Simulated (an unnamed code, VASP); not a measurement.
SnSe2: VASP beside the unnamed code

```
CELL_PARAMETERS angstrom
3.73320 0.00000 0.00000
-1.86660 3.23305 0.00000
0.00000 0.00000 6.01074
ATOMIC_POSITIONS crystal
Sn 0.00000 0.00000 0.00000
Se 0.33333 0.66667 0.26996
Se 0.66667 0.33333 0.73004
```

Change from the starting cell: volume scaled by 0.94, ions relaxed.

Alike in both runs: functional PBE; k mesh 13 × 13 × 7; occupations fermi-dirac, width 0.02 eV; no spin polarisation.

The unnamed code relaxed the structure, and its values are those at the end. VASP's run is a single point on that final structure, the one shown.

|  | VASP | unnamed code |
| --- | --- | --- |
| version | VASP 6.6.1 | unnamed code |
| potentials or method | VASP PAW PBE potentials, release 64 (Sn_d, Se) | plane-wave PAW, scalar-relativistic |
| plane-wave cutoff (eV) | 520 | 420 |
| valence electrons in the cell | 26 | 46 |

|  | VASP | unnamed code | unnamed code less VASP |
| --- | --- | --- | --- |
| pressure (GPa) | 5.9 | 5.8 | -0.09 |
| rms of the force components (eV/Å) | 0.005 | 0.003 | -0.0027 |

The functional is the same, so the differences come from potentials, cutoffs and numerics. VASP's potentials hold 26 valence electrons a cell and the unnamed code's 46, so a difference there can come from the potentials and not from the codes. The unnamed code's warnings: stress scf threshold loose.

How long it took:

|  | VASP | unnamed code |
| --- | --- | --- |
| wall time | not given | 51 s |
| run on | 1 core | 1 thread |
| processor | Intel Xeon Platinum 8259CL (Skylake/Cascade Lake) | Arm Neoverse V2 |
| launch command | `mpirun -np 1 vasp_std > vasp.out` | `dft run input.yaml --threads 1 --pin off --max-ram 3072MiB --backend cpu --events-out ev --progress --plain --runs-dir out` |

Each run was timed once on a shared host, so it is rough. The unnamed code's time covers its whole relaxation, of 5 steps. The unnamed code was a development build. These times show the scale of the cost.
